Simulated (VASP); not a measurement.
# GaAs in VASP: notebook, part 2 of 2

VASP 6.6.1. Earlier steps stand in the parts before.

## 3. Single point, PBE+D3(BJ)

This run uses another cell than the first one.

INCAR reads:

```
SYSTEM = GaAs
PREC = Accurate
ENCUT = 400
EDIFF = 1E-6
ISMEAR = 0
SIGMA = 0.02
LREAL = .False.
LASPH = .True.
NELM = 120
ALGO = Normal
ISIF = 2
LWAVE = .False.
LCHARG = .False.
LDIPOL = .True.
IDIPOL = 3
DIPOL = 0.5 0.5 0.500
GGA = PE
IVDW = 12
NBANDS = 16
GGA_COMPAT = .False.
NELMDL = -8
```

KPOINTS reads:

```
regular mesh
0
Gamma
  9 9 1
  0 0 0
```

POSCAR reads:

```
GaAs
1.0
    3.9020000000      0.0000000000      0.0000000000
   -1.9510000000      3.3792311256      0.0000000000
    0.0000000000      0.0000000000     28.0000000000
Ga As
1 1
Direct
    0.3333333333      0.6666666667      0.5051071429
    0.6666666667      0.3333333333      0.4948928571
```

Potentials or basis: VASP PAW PBE potentials, release 64 (Ga_d, As).

Run with:

```
> cat potpaw_PBE.64/Ga_d/POTCAR potpaw_PBE.64/As/POTCAR > POTCAR
> mpirun -np 1 vasp_std > vasp.out
```

It took 2.1 min on 1 thread of Intel Xeon (Emerald Rapids), shared host; peak memory 0.4 GiB.

It converged, with:

```
Free energy                : -7.5169 eV
Largest force              : 0.511 eV/Å
Band gap on the k mesh     : 1.31 eV (least direct gap 1.81 eV)
Dispersion energy per atom : -0.143 eV
```

Forces on the atoms (eV/Å):
```
Ga   0.000  0.000  0.511
As   0.000  0.000 -0.511
```

Levels at points of the mesh, in eV from the valence-band top:
```csv
k point,band 7,band 8,band 9,band 10,band 11,band 12
"(0.00, 0.00, 0.00)",-2.48,-0.50,-0.50,1.31,3.83,4.91
```

## 4. Single point, PBE+D3(BJ)

INCAR reads:

```
PREC = Accurate ; ENCUT = 400
EDIFF = 1E-6 ; ISMEAR = 0
SIGMA = 0.02 ; LREAL = F
LASPH = T ; NELM = 120
ALGO = Normal ; ISIF = 2
LWAVE = F ; LCHARG = F
LDIPOL = T ; IDIPOL = 3
DIPOL = 0.5 0.5 0.500 ; GGA = PE
IVDW = 12 ; NBANDS = 16
GGA_COMPAT = F ; NELMDL = -8
```

KPOINTS reads:

```
Automatic mesh
0
Gamma
  9 9 1
```

POSCAR reads:

```
GaAs
1.0
    3.8370000000      0.0000000000      0.0000000000
   -1.9185000000      3.3229394743      0.0000000000
    0.0000000000      0.0000000000     28.0000000000
Ga As
1 1
Direct
    0.3333333333      0.6666666667      0.5051071429
    0.6666666667      0.3333333333      0.4948928571
```

Potentials or basis: VASP PAW PBE potentials, release 64 (Ga_d, As).

Run with:

```
> cat potpaw_PBE.64/Ga_d/POTCAR potpaw_PBE.64/As/POTCAR > POTCAR
> mpirun -np 1 vasp_std > vasp.out
```

OUTCAR:

```text
PREC = Accurate
   ENCUT = 400
   EDIFF = 1E-6
   ISMEAR = 0
   LREAL = F
   LASPH = T
   NELM = 120
   ISIF = 2
   GGA = PE
   IVDW = 12
   NELMDL = -8
 IVDW          = 12

 ion  position               nearest neighbor table
   1  0.333  0.667  0.505-   2 2.23   2 2.23   2 2.23
   2  0.667  0.333  0.495-   1 2.23   1 2.23   1 2.23

  LATTYP: Found a hexagonal cell.
 ALAT       =     3.8370000000
 C/A-ratio  =     7.2973677352

  Lattice vectors:

 A1 = (   3.8370000000,   0.0000000000,   0.0000000000)
[... 407 lines left out ...]

 Edisp (eV)   -0.29722

 E8    (eV) :    -0.1417

  FORCE on cell =-STRESS in cart. coord.  units (eV):
  Direction    XX          YY          ZZ          XY          YZ          ZX
  --------------------------------------------------------------------------------------
  -------------------------------------------------------------------------------------
  Total       5.31560     5.31560     0.12011     0.00000     0.00000     0.00000
  in kB      23.85561    23.85561     0.53905     0.00000     0.00000     0.00000
  external pressure =       16.08 kB  Pullay stress =        0.00 kB

 VOLUME and BASIS-vectors are now :
 -----------------------------------------------------------------------------
  energy-cutoff  :      400.00
  volume of cell :      357.00
      direct lattice vectors                 reciprocal lattice vectors
     3.837000000  0.000000000  0.000000000     0.260620276  0.150469187  0.000000000
    -1.918500000  3.322939474  0.000000000     0.000000000  0.300938373  0.000000000
     0.000000000  0.000000000 28.000000000     0.000000000  0.000000000  0.035714286

 POSITION                                       TOTAL-FORCE (eV/Angst)
 -----------------------------------------------------------------------------------
     -0.00000      2.21529     14.14300        -0.000000      0.000000      0.625859
      1.91850      1.10765     13.85700         0.000000     -0.000000     -0.625859
 -----------------------------------------------------------------------------------
    total drift:                                0.000001     -0.000000      0.000379

  FREE ENERGIE OF THE ION-ELECTRON SYSTEM (eV)
  ---------------------------------------------------
  free  energy   TOTEN  =        -7.3671549526 eV

  energy  without entropy=       -7.3671549526  energy(sigma->0) =       -7.36715495

 vacuum level on the upper side and lower side of the slab         0.855         1.297
```

It took 2.4 min on 1 thread of Intel Xeon 8481C, shared host; peak memory 0.39 GiB.

Results:

```yaml
Free_energy: -7.3672 eV
Largest_force: 0.626 eV/Å
Band_gap_on_the_k_mesh: 1.75 eV (least direct gap 2.11 eV)
Dispersion_energy_per_atom: -0.149 eV
```

Forces on the atoms (eV/Å):
```
Ga   0.000  0.000  0.626
As   0.000  0.000 -0.626
```

## 5. Single point, PBE+D3(BJ)

This run uses another cell than the first one.

INCAR reads:

```
ALGO = Normal
DIPOL = 0.5 0.5 0.500
EDIFF = 1E-6
ENCUT = 400
GGA = PE
GGA_COMPAT = F
IDIPOL = 3
ISIF = 2
ISMEAR = 0
IVDW = 12
LASPH = T
LCHARG = T
LDIPOL = T
LELF = T
LREAL = F
LVACPOTAV = T
LVHAR = T
LWAVE = F
NBANDS = 16
NELM = 120
NELMDL = -8
PREC = Accurate
SIGMA = 0.02
```

KPOINTS reads:

```
k-points
0
Gamma
  9 9 1
```

POSCAR reads:

```
GaAs
1.0
    3.9670000000      0.0000000000      0.0000000000
   -1.9835000000      3.4355227768      0.0000000000
    0.0000000000      0.0000000000     28.0000000000
Ga As
1 1
Direct
    0.3333333333      0.6666666667      0.5101964286
    0.6666666667      0.3333333333      0.4898035714
```

Run with:

```
> cat potpaw_PBE.64/Ga_d/POTCAR potpaw_PBE.64/As/POTCAR > POTCAR
> mpirun -np 1 vasp_std > vasp.out
```

Run time: 1.8 min. Hardware: 1 thread of Intel Xeon (Emerald Rapids), shared host; peak memory 0.4 GiB.

Results (log left out):

| Quantity | Value |
| --- | --- |
| Free energy | -7.7111 eV |
| Largest force | 0.153 eV/Å |
| Band gap on the k mesh | 1.47 eV (least direct gap 1.52 eV) |
| Dispersion energy per atom | -0.137 eV |

Forces in eV/Å, atoms in the order of the input:
```
Ga   0.000  0.000  0.153
As   0.000  0.000 -0.153
```

Levels at points of the mesh, in eV from the valence-band top:
| k point | band 5 | band 6 | band 7 | band 8 | band 9 | band 10 | band 11 | band 12 | band 13 | band 14 |
| --- | --- | --- | --- | --- | --- | --- | --- | --- | --- | --- |
| (0.00, 0.00, 0.00) | -14.31 | -11.30 | -2.54 | -0.05 | -0.05 | 1.47 | 3.42 | 4.85 | 5.14 | 5.17 |

## 6. Single point, PBE+D3(BJ)

This run uses another cell than the first one.

INCAR reads:

```
PREC = Accurate ; ENCUT = 400
EDIFF = 1E-6 ; ISMEAR = 0
SIGMA = 0.02 ; LREAL = F
LASPH = T ; NELM = 120
ALGO = Normal ; ISIF = 2
LWAVE = F ; LCHARG = F
LDIPOL = T ; IDIPOL = 3
DIPOL = 0.5 0.5 0.500 ; GGA = PE
IVDW = 12 ; NBANDS = 16
GGA_COMPAT = F ; NELMDL = -8
```

KPOINTS reads:

```
regular mesh
0
Gamma
  9 9 1
```

POSCAR reads:

```
GaAs
1.0
    3.7730000000      0.0000000000      0.0000000000
   -1.8865000000      3.2675138485      0.0000000000
    0.0000000000      0.0000000000     28.0000000000
Ga As
1 1
Direct
    0.3333333333      0.6666666667      0.5178571429
    0.6666666667      0.3333333333      0.4821428571
```

Potentials or basis: VASP PAW PBE potentials, release 64 (Ga_d, As).

Run with:

```
> cat potpaw_PBE.64/Ga_d/POTCAR potpaw_PBE.64/As/POTCAR > POTCAR
> mpirun -np 1 vasp_std > vasp.out
```

Run time: 1.9 min. Hardware: 1 thread of Intel Xeon 8481C, shared host; peak memory 0.36 GiB.

It converged, with:

| Property | Result |
| --- | --- |
| Free energy | -7.3405 eV |
| Largest force | 1.181 eV/Å |
| Band gap on the k mesh | 0.06 eV (least direct gap 0.60 eV) |
| Dispersion energy per atom | -0.151 eV |

Forces in eV/Å, atoms in the order of the input:
```
Ga   0.000  0.000 -1.181
As   0.000  0.000  1.181
```

Levels at points of the mesh, in eV from the valence-band top:
| k point | band 5 | band 6 | band 7 | band 8 | band 9 | band 10 | band 11 | band 12 | band 13 | band 14 |
| --- | --- | --- | --- | --- | --- | --- | --- | --- | --- | --- |
| (0.00, 0.00, 0.00) | -15.04 | -12.33 | -4.62 | 0.00 | 0.00 | 0.60 | 2.47 | 3.08 | 3.50 | 4.06 |

Caveat: semilocal functionals underestimate gaps, and a narrow one can read as zero.

## 7. Summary

```csv
cell,gap on the mesh (eV),largest force (eV/Å)
"a = 3.837, b = 3.837, c = 28.000 Å, angles 90.0, 90.0, 120.0°, 2 atoms, atomic positions A",1.63,0.37
"a = 3.902, b = 3.902, c = 28.000 Å, angles 90.0, 90.0, 120.0°, 2 atoms, atomic positions B",1.31,0.51
"a = 3.837, b = 3.837, c = 28.000 Å, angles 90.0, 90.0, 120.0°, 2 atoms, atomic positions B",1.75,0.63
"a = 3.967, b = 3.967, c = 28.000 Å, angles 90.0, 90.0, 120.0°, 2 atoms, atomic positions C",1.47,0.15
"a = 3.773, b = 3.773, c = 28.000 Å, angles 90.0, 90.0, 120.0°, 2 atoms, atomic positions D",0.06,1.18
```

Alike in all rows: task single point; level PBE+D3(BJ); potentials or basis VASP PAW PBE potentials, release 64 (Ga_d, As); no spin polarisation; k mesh 9 × 9 × 1; cutoff (eV) 400; smearing gaussian 0.02 eV.

Caveats: semilocal functionals underestimate gaps, and a narrow one can read as zero (at least some runs).

Total energies depend on the potentials used, so only differences within one code and one set of settings carry meaning.
